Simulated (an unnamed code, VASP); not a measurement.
## One calculation of TlCl, two programs

```
Tl Cl
1.0
     5.33060    0.00000    0.00000
     0.00000    6.52863    0.00000
     0.00000    0.00000   24.23287
Tl Cl
7 7
Direct
  0.50000 0.66667 0.30950
  0.00000 0.33333 0.37300
  0.50000 0.00000 0.43650
  0.00000 0.66667 0.50000
  0.50000 0.33333 0.56350
  0.00000 0.00000 0.62700
  0.50000 0.66667 0.69050
  0.50000 0.16667 0.30950
  0.00000 0.83333 0.37300
  0.50000 0.50000 0.43650
  0.00000 0.16667 0.50000
  0.50000 0.83333 0.56350
  0.00000 0.50000 0.62700
  0.50000 0.16667 0.69050
```

Alike in both runs: task single point; functional PBEsol; k mesh 5 × 4 × 1; occupations gaussian, width 0.05 eV; no spin polarisation.

|  | VASP | unnamed code |
| --- | --- | --- |
| version | VASP 6.6.1 | unnamed code |
| potentials or method | VASP PAW PBE potentials, release 64 (Tl_d, Cl) | scalar-relativistic, plane waves, PAW |
| plane-wave cutoff (eV) | 400 | 420 |
| valence electrons in the cell | 140 | 140 |

```tsv
	VASP	unnamed code	unnamed code less VASP
gap on the k mesh at the Fermi level (eV)	2.25	2.25	-0.003
least direct gap on the mesh (eV)	2.25	2.25	-0.003
rms of the force components (eV/Å)	0.129	0.129	+0.0002
```

VASP's potentials were made for PBE, not for PBEsol. The unnamed code's warnings: xc potential rough in thin density.

Neither program's run includes spin-orbit coupling.

Run times:

- unnamed code: 22 s of wall time on 4 threads of an Arm Neoverse V1, started by `dft run input.yaml --threads 4 --pin off --max-ram 10240MiB --backend cpu --events-out ev --progress --plain --runs-dir out`.

Each time is that of a single run on a shared host, so it is rough. A time includes anything else that the run computed. The unnamed code was a development build. These times show the scale of the cost.
